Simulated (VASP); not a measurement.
# O: single point with PBEsol

Crystal: O.

```
O
1.0
     1.42335    0.82177    3.44238
    -1.42335    0.82177    3.44238
     0.00000   -1.64354    3.44238
O
2
Direct
  0.05770 0.05770 0.05770
  0.94230 0.94230 0.94230
```

This cell differs from its parent crystal: zz strain of +1 %.

```
Program             : VASP 6.6.1
Task                : single point
Functional          : PBEsol
Potentials or basis : VASP PAW PBE potentials, release 64 (O)
Cutoff              : 600 eV
k mesh              : 10 × 10 × 10
Occupations         : fermi-dirac, width 0.02 eV
Spin                : no spin polarisation
```

```json
{
 "Pressure": "2.5 GPa",
 "Largest force": "2.740 eV/Å",
 "Band gap on the k mesh": "zero (bands 6 and 7 overlap by 1.31 eV)"
}
```

Forces on the atoms (eV/Å):
```
O    0.000  0.000  2.740
O    0.000  0.000 -2.740
```

Stress tensor (GPa, compression positive):
```
-8.93  0.00  0.00
 0.00 -8.93  0.00
 0.00  0.00 25.51
```

Levels at points of the mesh, in eV from the Fermi level:
```csv
k point,band 4,band 5,band 6,band 7,band 8,band 9
"(0.00, 0.00, 0.00)",-6.39,-6.39,0.57,0.57,8.14,11.32
"(0.50, 0.00, 0.00)",-7.77,-6.78,-0.77,0.08,10.28,12.51
"(0.50, 0.50, 0.00)",-7.16,-6.98,-1.36,0.59,9.75,11.64
"(0.50, 0.50, 0.50)",-6.49,-6.49,0.80,0.80,7.67,8.45
```

Run time: 68 s on 1 thread of Intel Xeon 8481C, on a shared host, peak memory 0.17 GiB.

Caveat: the cell differs from its parent crystal (zz strain of +1 %); the standard files for N, O and F lose accuracy on very short bonds; spin is off for a triplet molecule; the stress differs along the axes, from -9 to 26 GPa; this functional lacks dispersion, which holds the molecules together, so the pressure and a relaxed volume are unreliable; the PAW data sets were made with another functional, which shifts forces and pressure a little.
